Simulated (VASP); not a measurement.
# CoW3 (P4/mmm) in VASP: a series of runs, part 2 of 2

VASP 6.6.1.

**4. Single point, PBEsol (strain -0.050 along x and y, +0.025 along z)**

INCAR

```
PREC = Accurate ; ENCUT = 520
EDIFF = 1E-7 ; ISMEAR = 0
SIGMA = 0.15 ; LREAL = F
LASPH = T ; NELM = 60
ALGO = Fast ; ISIF = 2
LWAVE = F ; LCHARG = T
GGA = PS ; LELF = T
LVHAR = T ; NBANDS = 34
```

KPOINTS

```
regular mesh
0
Gamma
  12 12 12
```

POSCAR

```
CoW3
1.0
    3.6653327280      0.0000000000      0.0000000000
    0.0000000000      3.6653327280      0.0000000000
    0.0000000000      0.0000000000      3.9547011012
Co W
1 3
Direct
    0.0000000000      0.0000000000      0.0000000000
    0.0000000000      0.5000000000      0.5000000000
    0.5000000000      0.0000000000      0.5000000000
    0.5000000000      0.5000000000      0.0000000000
```

Potentials or basis: VASP PAW PBE potentials, release 64 (Co, W_sv).

The run is started by

```bash
cat potpaw_PBE.64/Co/POTCAR potpaw_PBE.64/W_sv/POTCAR > POTCAR
mpirun -np 1 vasp_std > vasp.out
```

OUTCAR:

```text
PREC = Accurate
   ENCUT = 520
   EDIFF = 1E-7
   ISMEAR = 0
   LREAL = F
   LASPH = T
   NELM = 60
   ISIF = 2
   GGA = PS

 ion  position               nearest neighbor table
   1  0.000  0.000  0.000-   4 2.59   4 2.59   4 2.59   4 2.59   3 2.70   2 2.70   3 2.70   2 2.70
                             3 2.70   2 2.70   3 2.70   2 2.70
   2  0.000  0.500  0.500-   3 2.59   3 2.59   3 2.59   3 2.59   4 2.70   1 2.70   1 2.70   1 2.70
                             4 2.70   4 2.70   4 2.70   1 2.70
   3  0.500  0.000  0.500-   2 2.59   2 2.59   2 2.59   2 2.59   4 2.70   1 2.70   4 2.70   4 2.70
                             1 2.70   4 2.70   1 2.70   1 2.70
   4  0.500  0.500  0.000-   1 2.59   1 2.59   1 2.59   1 2.59   3 2.70   2 2.70   3 2.70   3 2.70
                             3 2.70   2 2.70   2 2.70   2 2.70

  LATTYP: Found a simple tetragonal cell.
 ALAT       =     3.6653327280
 C/A-ratio  =     1.0789473684

  Lattice vectors:

 A1 = (   3.6653327280,   0.0000000000,   0.0000000000)
 A2 = (   0.0000000000,   3.6653327280,   0.0000000000)
 A3 = (   0.0000000000,   0.0000000000,   3.9547011012)

Analysis of symmetry for initial positions (statically):
[... 180 lines left out ...]

 val. band max:       12.0140341455   @ k =   0.0833   0.0833   0.0833
 cond. band min:      12.0151208834   @ k =   0.5000   0.4167   0.1667
 fundamental gap:      0.0010867379
 Fermi energy:        12.0144961483

 k-point     1 :       0.0000    0.0000    0.0000
  band No.  band energies     occupation
      1     -61.5429      2.00000
      2     -61.3317      2.00000
      3     -61.1870      2.00000
      4     -26.4889      2.00000
      5     -26.4877      2.00000
      6     -26.4877      2.00000
[... 877 lines left out ...]
     33      16.1552      0.00000
     34      16.9603      0.00000

 [... further k-points ...]

------------------------ aborting loop because EDIFF is reached ----------------------------------------

  FORCE on cell =-STRESS in cart. coord.  units (eV):
  Direction    XX          YY          ZZ          XY          YZ          ZX
  --------------------------------------------------------------------------------------
  -------------------------------------------------------------------------------------
  Total       10.2012780     10.2012780      8.3096134      0.0000000     -0.0000000      0.0000000
  in kB      307.6271697    307.6271697    250.5826106      0.0000000     -0.0000000      0.0000000
  external PRESSURE =     288.6123166 kB  Pullay stress =       0.0000000 kB

 VOLUME and BASIS-vectors are now :
 -----------------------------------------------------------------------------
  energy-cutoff  :      520.00
  volume of cell :       53.13
      direct lattice vectors                 reciprocal lattice vectors
     3.665332728  0.000000000  0.000000000     0.272826527  0.000000000  0.000000000
     0.000000000  3.665332728  0.000000000     0.000000000  0.272826527  0.000000000
     0.000000000  0.000000000  3.954701101     0.000000000  0.000000000  0.252863611

 POSITION                                       TOTAL-FORCE (eV/Angst)
 -----------------------------------------------------------------------------------
      0.00000      0.00000      0.00000         0.000000      0.000000      0.000000
      0.00000      1.83267      1.97735         0.000000      0.000000      0.000000
      1.83267      0.00000      1.97735         0.000000      0.000000      0.000000
      1.83267      1.83267      0.00000         0.000000      0.000000      0.000000
 -----------------------------------------------------------------------------------
    total drift:                                0.000000      0.000000      0.000000

  FREE ENERGIE OF THE ION-ELECTRON SYSTEM (eV)
  ---------------------------------------------------
  free  energy   TOTEN  =       -47.7429349551 eV

  energy  without entropy=      -47.6962119899  energy(sigma->0) =      -47.71957347
```

Run time: 6.9 min. Hardware: 1 thread of Intel Xeon 6975P-C (Granite Rapids), shared host; peak memory 0.39 GiB.

Results:

- Free energy: -47.7429 eV
- Pressure: 28.9 GPa
- Band gap on the k mesh: zero (an odd number of electrons rules out a gap without spin polarisation)

Stress tensor (GPa, compression positive):
```
30.76  0.00  0.00
 0.00 30.76  0.00
 0.00  0.00 25.06
```

Caveat: the cell differs from its parent crystal (strain -0.050 along x and y, +0.025 along z); the stress differs along the axes, from 25 to 31 GPa; the PAW data sets were made with another functional, which shifts forces and pressure a little; spin-orbit coupling is left out, which moves the levels of the heavy elements; the run has no spin polarisation.

**5. Single point, PBEsol (strain -0.050 along x and y, +0.050 along z)**

INCAR

```
SYSTEM = CoW3
PREC = Accurate ; ENCUT = 520
EDIFF = 1E-7 ; ISMEAR = 0
SIGMA = 0.15 ; LREAL = .False.
LASPH = .True. ; NELM = 60
ALGO = Fast ; ISIF = 2
LWAVE = .False. ; LCHARG = .False.
GGA = PS ; NBANDS = 34
```

KPOINTS

```
Automatic mesh
0
Gamma
  12 12 12
  0 0 0
```

POSCAR: that of step 4 with these lines changed.

```diff
@@ -4,3 +4,3 @@
     0.0000000000      3.6653327280      0.0000000000
-    0.0000000000      0.0000000000      3.9547011012
+    0.0000000000      0.0000000000      4.0511572256
 Co W
```

The run is started by

```bash
cat potpaw_PBE.64/Co/POTCAR potpaw_PBE.64/W_sv/POTCAR > POTCAR
mpirun -np 1 vasp_std > vasp.out
```

Wall time 7.6 min (1 thread of Intel Xeon 6975P-C (Granite Rapids), shared host); peak memory 0.39 GiB.

It converged, with:

```
Free energy            : -47.9039 eV
Pressure               : 19.6 GPa
Band gap on the k mesh : zero (an odd number of electrons rules out a gap without spin polarisation)
```

Stress tensor (GPa, compression positive):
```
22.09  0.00  0.00
 0.00 22.09  0.00
 0.00  0.00 14.64
```

Levels at points of the mesh, in eV from the Fermi level:
```csv
k point,band 21,band 22,band 23,band 24,band 25,band 26,band 27,band 28,band 29,band 30
"(0.00, 0.00, 0.00)",-0.89,-0.89,-0.07,0.74,2.05,3.03,3.03,3.42,3.60,4.08
"(0.50, 0.00, 0.00)",-2.25,-1.91,-1.03,0.03,0.13,0.51,0.76,1.02,1.47,1.80
"(0.50, 0.50, 0.00)",-2.30,-2.30,-2.26,-1.95,-1.04,0.72,0.72,1.29,1.29,1.43
"(0.00, 0.00, 0.50)",-2.17,-2.17,-1.50,-1.01,0.06,0.51,0.51,1.30,1.63,2.51
"(0.50, 0.00, 0.50)",-2.09,-2.08,-2.02,-2.02,-1.07,0.46,0.51,0.95,1.04,1.05
"(0.50, 0.50, 0.50)",-1.31,-0.73,-0.73,-0.08,0.55,0.55,0.71,1.50,2.44,2.44
```

Caveat: the cell differs from its parent crystal (strain -0.050 along x and y, +0.050 along z); the stress differs along the axes, from 15 to 22 GPa; the PAW data sets were made with another functional, which shifts forces and pressure a little; spin-orbit coupling is left out, which moves the levels of the heavy elements; the run has no spin polarisation. Spin polarisation is off, so any magnetic state and its effect on volume and gap are missing.

**6. The runs side by side**

| cell | further INCAR settings | gap on the mesh (eV) | pressure (GPa) |
| --- | --- | --- | --- |
| a = 3.955, b = 3.955, c = 3.665 Å, 4 atoms | ALGO = Fast; EDIFF = 1e-06; NBANDS = 34 | none | 1.5 |
| a = 4.051, b = 4.051, c = 3.665 Å, 4 atoms | ALGO = Fast; EDIFF = 1e-07; NBANDS = 34 | none | -11.7 |
| a = 3.665, b = 3.665, c = 3.955 Å, 4 atoms | ALGO = Fast; EDIFF = 1e-07; NBANDS = 34 | none | 28.9 |
| a = 3.665, b = 3.665, c = 4.051 Å, 4 atoms | ALGO = Fast; EDIFF = 1e-07; NBANDS = 34 | none | 19.6 |

Alike in all rows: task single point; level PBEsol; potentials or basis VASP PAW PBE potentials, release 64 (Co, W_sv); no spin polarisation; k mesh 12 × 12 × 12; cutoff (eV) 520; smearing gaussian 0.15 eV.

Caveats: the PAW data sets were made with another functional, which shifts forces and pressure a little; spin-orbit coupling is left out, which moves the levels of the heavy elements; the run has no spin polarisation; the cell stands under tension (at least some runs); the stress differs along the axes, from 25 to 31 GPa (at least some runs); the stress differs along the axes, from 15 to 22 GPa (at least some runs).

Absolute energies hang on the potentials; compare differences alone.
